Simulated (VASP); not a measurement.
A run of VASP 6.6.1:

The input POSCAR:

```
SrTiO3
1.0
    3.9052800000      0.0000000000      0.0000000000
    0.0000000000      3.9052800000      0.0000000000
    0.0000000000      0.0000000000      3.9052800000
Sr Ti O
1 1 3
Direct
    0.5000000000      0.5000000000      0.5000000000
    0.0000000000      0.0000000000      0.0000000000
    0.5000000000      0.0000000000      0.0000000000
    0.0000000000      0.5000000000      0.0000000000
    0.0000000000      0.0000000000      0.5000000000
```

File INCAR.step1:

```
SYSTEM = SrTiO3
  PREC = Accurate
  ENCUT = 600
  ISMEAR = 0
  SIGMA = 0.1
  LREAL = .FALSE.
  LASPH = .TRUE.
  NELM = 80
  GGA = PE
  ALGO = Normal
  EDIFF = 1E-4
  LWAVE = .TRUE.
  LCHARG = .FALSE.
```

File INCAR.step2:

```
SYSTEM = SrTiO3
  PREC = Accurate
  ENCUT = 600
  EDIFF = 1E-6
  ISMEAR = 0
  SIGMA = 0.1
  LREAL = .FALSE.
  LASPH = .TRUE.
  NELM = 80
  ALGO = Normal
  ISIF = 3
  LWAVE = .FALSE.
  LCHARG = .FALSE.
  METAGGA = R2SCAN
  LMIXTAU = .TRUE.
  IBRION = 2
  NSW = 80
  EDIFFG = -0.05
  PSTRESS = 23.0
  ISTART = 1
```

The input KPOINTS:

```
regular mesh
0
G
  6 6 6
  0 0 0
```

Potentials or basis: VASP PAW PBE potentials, release 64 (Sr_sv, Ti_sv, O).

Launch:

```bash
$ cat potpaw_PBE.64/Sr_sv/POTCAR potpaw_PBE.64/Ti_sv/POTCAR potpaw_PBE.64/O/POTCAR > POTCAR
$ cp INCAR.step1 INCAR
$ mpirun -np 1 vasp_std > vasp.out
$ cp INCAR.step2 INCAR
$ mpirun -np 1 vasp_std > vasp.out
```

Hardware: 1 thread of Intel(R) Xeon(R) Platinum 8488C (Sapphire Rapids), on a shared host.

Problem. How long does it take, and how much memory?

Solution. Wall time 2.5 min on 1 thread of Intel(R) Xeon(R) Platinum 8488C (Sapphire Rapids), with other jobs on the host, peak memory 0.21 GiB. Counts: k points 20, ion steps 3.
